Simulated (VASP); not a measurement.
# Be7S (Pm-3m) in VASP: single point with PBE

Aim: the single point of Be7S with PBE.

Program: VASP 6.6.1. These are calculated values, not measurements. Logs are shortened: lines on timing, memory, paths and dates and some standing lists are left out, and cuts for length are marked.

## Step 1: The cell of the first run

It takes space group Pm-3m (No. 221, cubic). Conventional cell: a = 5.783 Å, b = 5.783 Å, c = 5.783 Å, α = 90.00°, β = 90.00°, γ = 90.00°. Within 2.5 Å of Be (site symmetry 4mm) lie 2 Be at 1.87 to 2.03 Å. Be (site symmetry m-3m) has 6 Be at 1.87 Å within 2.5 Å. Within 5.5 Å of S (site symmetry m-3m) lie 32 Be at 4.21 to 5.01 Å.

The cell was generated, and may not be a known phase.

## Step 2: Single point, PBE

INCAR reads:

```
ALGO = Normal ; EDIFF = 1E-6
ENCUT = 600 ; GGA = PE
GGA_COMPAT = F ; ISIF = 2
ISMEAR = 0 ; LASPH = T
LCHARG = F ; LREAL = F
LWAVE = F ; NBANDS = 20
NELM = 120 ; PREC = Accurate
SIGMA = 0.2
```

KPOINTS reads:

```
k-points
0
Gamma
  4 4 4
```

POSCAR reads:

```
Be7S
1.0
    5.7831655764      0.0000000000      0.0000000000
    0.0000000000      5.7831655764      0.0000000000
    0.0000000000      0.0000000000      5.7831655764
Be S
7 1
Direct
    0.6758901253      0.0000000000      0.0000000000
    0.3241098747      0.0000000000      0.0000000000
    0.0000000000      0.6758901253      0.0000000000
    0.0000000000      0.3241098747      0.0000000000
    0.0000000000      0.0000000000      0.6758901253
    0.0000000000      0.0000000000      0.3241098747
    0.0000000000      0.0000000000      0.0000000000
    0.5000000000      0.5000000000      0.5000000000
```

Potentials or basis: VASP PAW PBE potentials, release 64 (Be, S).

Started as:

```
cat potpaw_PBE.64/Be/POTCAR potpaw_PBE.64/S/POTCAR > POTCAR
mpirun -np 1 vasp_std > vasp.out
```

OUTCAR:

```text
EDIFF = 1E-6
   ENCUT = 600
   GGA = PE
   ISIF = 2
   ISMEAR = 0
   LASPH = T
   LREAL = F
   NELM = 120
   PREC = Accurate

 ion  position               nearest neighbor table
   1  0.676  0.000  0.000-   7 1.87   2 2.03
   2  0.324  0.000  0.000-   7 1.87   1 2.03
   3  0.000  0.676  0.000-   7 1.87   4 2.03
   4  0.000  0.324  0.000-   7 1.87   3 2.03
   5  0.000  0.000  0.676-   7 1.87   6 2.03
   6  0.000  0.000  0.324-   7 1.87   5 2.03
   7  0.000  0.000  0.000-   1 1.87   2 1.87   3 1.87   4 1.87   5 1.87   6 1.87
   8  0.500  0.500  0.500-

  LATTYP: Found a simple cubic cell.
 ALAT       =     5.7831655764

  Lattice vectors:

 A1 = (   5.7831655764,   0.0000000000,   0.0000000000)
 A2 = (   0.0000000000,   5.7831655764,   0.0000000000)
 A3 = (   0.0000000000,   0.0000000000,   5.7831655764)

Analysis of symmetry for initial positions (statically):
=====================================================================
 Subroutine PRICEL returns:
 Original cell was already a primitive cell.

 Routine SETGRP: Setting up the symmetry group for a
 simple cubic supercell.

 Subroutine GETGRP returns: Found 48 space group operations
 (whereof 48 operations were pure point group operations)
 out of a pool of 48 trial point group operations.

The static configuration has the point symmetry O_h .

Analysis of symmetry for dynamics (positions and initial velocities):
=====================================================================
 Subroutine PRICEL returns:
 Original cell was already a primitive cell.

 Routine SETGRP: Setting up the symmetry group for a
 simple cubic supercell.

 Subroutine GETGRP returns: Found 48 space group operations
 (whereof 48 operations were pure point group operations)
 out of a pool of 48 trial point group operations.

The dynamic configuration has the point symmetry O_h .

 Subroutine INISYM returns: Found 48 space group operations
 (whereof 48 operations are pure point group operations),
 and found     1 'primitive' translations

----------------------------------------------------------------------------------------

                                     Primitive cell

[... 87 lines left out ...]
   EDIFF  = 0.1E-05   stopping-criterion for ELM
   LREAL  =      F    real-space projection
   EDIFFG = 0.1E-04   stopping-criterion for IOM
   NSW    =      0    number of steps for IOM
   IBRION =     -1    ionic relax: 0-MD 1-quasi-New 2-CG
   NFREE  =      0    steps in history (QN), initial steepest desc. (CG)
   ISIF   =      2    stress and relaxation
   ISYM   =      2    0-nonsym 1-usesym 2-fastsym
   POTIM  = 0.5000    time-step for ionic-motion
   TEBEG  =    0.0;   TEEND  =   0.0 temperature during run
   PSTRESS=    0.0 pullay stress
   NELECT =      20.0000    total number of electrons
   NUPDOWN=      -1.0000    fix difference up-down
   EMIN   =  10.00;   EMAX   =-10.00  energy-range for DOS
   EFERMI =   0.00;   METHOD = LEGACY
   ISMEAR =     0;   SIGMA  =   0.20  broadening in eV -4-tet -1-fermi 0-gaus
   EFERMI_NEDOS =   21; number of points for ismear=-14 and -15
   IALGO  =     38    algorithm
   IMIX   =      4    mixing-type and parameters
     AMIX     =   0.40;   BMIX     =  1.00
     AMIX_MAG =   1.60;   BMIX_MAG =  1.00
  volume/ion in A,a.u.               =      24.18       163.16
  Fermi-wavevector in a.u.,A,eV,Ry     =   0.768397  1.452060  8.033349  0.590435
  Thomas-Fermi vector in A             =   1.869162
   LORBIT       =      0    0 simple, 1 ext, 2 COOP (PROOUT), +10 PAW based schemes
   GGA     = PE    functional components
   LHFCALC =     F    Hartree Fock is set to
   AEXX    =    0.0000 exact exchange contribution
   IVDW    =     0    specifies the selected vdW correction
   LEPSILON=     F    determine dielectric tensor
   LRPA    =     F    only Hartree local field effects (RPA)
 non-spin polarized calculation
 Gauss-broadening in eV      SIGMA  =   0.20
  energy-cutoff  :      600.00
  volume of cell :      193.42
 maximum number of plane-waves:      6488
 NGX is ok and might be reduce to    48

 number of electron      19.9999999 magnetization

 Free energy of the ion-electron system (eV)
  ---------------------------------------------------
  ext. energy  EPLUGINS =         0.00000000
  ---------------------------------------------------
  free energy    TOTEN  =       -17.45304848 eV

  energy without entropy =      -17.26304036  energy(sigma->0) =      -17.35804442

 E-fermi :  -0.9381     XC(G=0):  -6.7934

 val. band max:       -0.9519933041   @ k =   0.5000   0.0000   0.0000
 cond. band min:      -0.9011065308   @ k =   0.2500   0.0000   0.0000
 fundamental gap:      0.0508867733
 Fermi energy:        -0.9380724023

 k-point     1 :       0.0000    0.0000    0.0000
  band No.  band energies     occupation
      1     -11.1673      2.00000
      2      -7.0074      2.00000
      3      -3.4713      2.00000
      4      -3.4713      2.00000
      5      -3.4713      2.00000
      6      -2.2893      2.00000
[... 219 lines left out ...]
     19       4.8434      0.00000
     20       5.6644      0.00000

------------------------ aborting loop because EDIFF is reached ----------------------------------------

  FORCE on cell =-STRESS in cart. coord.  units (eV):
  Direction    XX          YY          ZZ          XY          YZ          ZX
  --------------------------------------------------------------------------------------
  -------------------------------------------------------------------------------------
  Total        0.2831067      0.2831067      0.2831067     -0.0000000     -0.0000000      0.0000000
  in kB        2.3451132      2.3451132      2.3451132     -0.0000000     -0.0000000      0.0000000
  external PRESSURE =       2.3451132 kB  Pullay stress =       0.0000000 kB

 VOLUME and BASIS-vectors are now :
 -----------------------------------------------------------------------------
  energy-cutoff  :      600.00
  volume of cell :      193.42
      direct lattice vectors                 reciprocal lattice vectors
     5.783165576  0.000000000  0.000000000     0.172915679  0.000000000  0.000000000
     0.000000000  5.783165576  0.000000000     0.000000000  0.172915679  0.000000000
     0.000000000  0.000000000  5.783165576     0.000000000  0.000000000  0.172915679

 POSITION                                       TOTAL-FORCE (eV/Angst)
 -----------------------------------------------------------------------------------
      3.90878      0.00000      0.00000        -0.016742     -0.000000     -0.000000
      1.87438      0.00000      0.00000         0.016742     -0.000000      0.000000
      0.00000      3.90878      0.00000        -0.000000     -0.016742     -0.000000
      0.00000      1.87438      0.00000        -0.000000      0.016742      0.000000
      0.00000      0.00000      3.90878        -0.000000     -0.000000     -0.016742
      0.00000      0.00000      1.87438        -0.000000     -0.000000      0.016742
      0.00000      0.00000      0.00000        -0.000000     -0.000000      0.000000
      2.89158      2.89158      2.89158        -0.000000     -0.000000      0.000000
 -----------------------------------------------------------------------------------
    total drift:                               -0.000000     -0.000000      0.000000

  FREE ENERGIE OF THE ION-ELECTRON SYSTEM (eV)
  ---------------------------------------------------
  free  energy   TOTEN  =       -17.4530484754 eV

  energy  without entropy=      -17.2630403644  energy(sigma->0) =      -17.35804442
```

OSZICAR:

```text
N       E                     dE             d eps       ncg     rms          rms(c)
DAV:   1     0.465052346286E+02    0.46505E+02   -0.72865E+03   400   0.844E+02
DAV:   2    -0.157279548117E+02   -0.62233E+02   -0.59230E+02   532   0.122E+02
DAV:   3    -0.212790793175E+02   -0.55511E+01   -0.54179E+01   496   0.338E+01
DAV:   4    -0.214039010039E+02   -0.12482E+00   -0.12406E+00   540   0.554E+00
DAV:   5    -0.214060534398E+02   -0.21524E-02   -0.21514E-02   528   0.722E-01    0.826E+00
DAV:   6    -0.191696056081E+02    0.22364E+01   -0.10858E+01   424   0.121E+01    0.596E+00
DAV:   7    -0.178161315453E+02    0.13535E+01   -0.25444E+00   484   0.645E+00    0.428E+00
DAV:   8    -0.175907241752E+02    0.22541E+00   -0.20902E+00   432   0.423E+00    0.233E+00
DAV:   9    -0.175104098249E+02    0.80314E-01   -0.70478E-01   504   0.235E+00    0.202E+00
DAV:  10    -0.174629689095E+02    0.47441E-01   -0.30299E-01   448   0.116E+00    0.697E-01
DAV:  11    -0.174536261363E+02    0.93428E-02   -0.12787E-02   456   0.424E-01    0.246E-01
DAV:  12    -0.174532143989E+02    0.41174E-03   -0.50605E-03   496   0.200E-01    0.148E-01
DAV:  13    -0.174532146196E+02   -0.22073E-06   -0.19002E-03   484   0.116E-01    0.100E-01
DAV:  14    -0.174530768784E+02    0.13774E-03   -0.60638E-04   460   0.622E-02    0.389E-02
DAV:  15    -0.174530497755E+02    0.27103E-04   -0.44557E-05   484   0.228E-02    0.105E-02
DAV:  16    -0.174530484823E+02    0.12932E-05   -0.55445E-06   440   0.854E-03    0.191E-03
DAV:  17    -0.174530484754E+02    0.68262E-08   -0.18599E-07   248   0.220E-03
   1 F= -.17453048E+02 E0= -.17358044E+02  d E =-.190008E+00
```

It took 72 s on 1 thread of Intel Xeon 8481C, shared host; peak memory 0.33 GiB.

What came out:

* Free energy: -17.4530 eV
* Pressure: 0.2 GPa
* Largest force: 0.017 eV/Å
* Band gap on the k mesh: zero (bands 10 and 11 overlap by 0.29 eV)

Forces on the atoms (eV/Å):
```
Be  -0.017  0.000  0.000
Be   0.017  0.000  0.000
Be   0.000 -0.017  0.000
Be   0.000  0.017  0.000
Be   0.000  0.000 -0.017
Be   0.000  0.000  0.017
Be   0.000  0.000  0.000
S    0.000  0.000  0.000
```

Levels at points of the mesh, in eV from the Fermi level:
| k point | band 6 | band 7 | band 8 | band 9 | band 10 | band 11 | band 12 | band 13 | band 14 | band 15 |
| --- | --- | --- | --- | --- | --- | --- | --- | --- | --- | --- |
| (0.00, 0.00, 0.00) | -1.35 | -1.21 | -1.21 | -0.15 | -0.15 | -0.15 | 2.79 | 2.79 | 2.79 | 3.61 |
| (0.50, 0.00, 0.00) | -1.58 | -1.14 | -0.36 | -0.36 | -0.01 | 0.19 | 1.67 | 1.67 | 2.86 | 3.03 |
| (0.50, 0.50, 0.00) | -1.19 | -0.27 | -0.27 | -0.20 | 0.14 | 0.14 | 0.32 | 1.36 | 1.36 | 3.91 |
| (0.50, 0.50, 0.50) | -0.87 | -0.87 | -0.87 | 0.07 | 0.07 | 0.07 | 1.25 | 1.25 | 1.25 | 5.73 |

Caveat: semilocal functionals underestimate gaps, and a narrow one can read as zero.

The gap in the log of VASP goes by the Fermi energy; the results here count the filled bands.